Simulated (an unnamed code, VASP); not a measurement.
## GeB4P in VASP and in the unnamed code

```
Ge B P
1.0
     0.00000    4.14697    4.14697
     4.14697    0.00000    4.14697
     4.14697    4.14697    0.00000
Ge B P
1 4 1
Direct
  0.00000 0.00000 0.00000
  0.36573 0.36573 0.36573
  0.36573 0.36573 0.90280
  0.36573 0.90280 0.36573
  0.90280 0.36573 0.36573
  0.50000 0.50000 0.50000
```

Alike in both runs: task relaxation of cell and atoms; functional PBE; k mesh 4 × 4 × 4; occupations gaussian, width 0.1 eV; no spin polarisation.

```csv
,VASP,unnamed code
version,VASP 6.6.1,unnamed code
potentials or method,"VASP PAW PBE potentials, release 64 (Ge_d, B, P)","scalar-relativistic, plane waves, PAW"
plane-wave cutoff (eV),600,420
valence electrons in the cell,31,31
```

|  | VASP | unnamed code | unnamed code less VASP |
| --- | --- | --- | --- |
| gap on the k mesh at the Fermi level, each at its own relaxed structure (eV) | none | none | - |
| relaxed volume (Å³/atom) | 13.09 | 13.09 | 0.000 |
| relaxed length of the cell vector where the two differ most in proportion (Å) | 4.806 | 4.806 | 0.0000 |

A gap of «none» marks a metal or a gap that the smearing closes.

Noted on VASP's run: the volume moved by over 15 %.

Run times:

|  | VASP | unnamed code |
| --- | --- | --- |
| wall time | not given | 26 s |
| run on | 1 core | 1 thread |
| processor | virtual AMD Turin | Arm Neoverse V1 |
| launch command | `mpirun -np 1 vasp_std > vasp.out` | `dft run input.yaml --threads 1 --pin off --max-ram 2560MiB --backend cpu --events-out ev --progress --plain --runs-dir out` |

Each time is that of a single run on a shared host, so it is rough. The unnamed code's time covers its whole relaxation, of 8 steps. The unnamed code was a development build. These times show the scale of the cost.
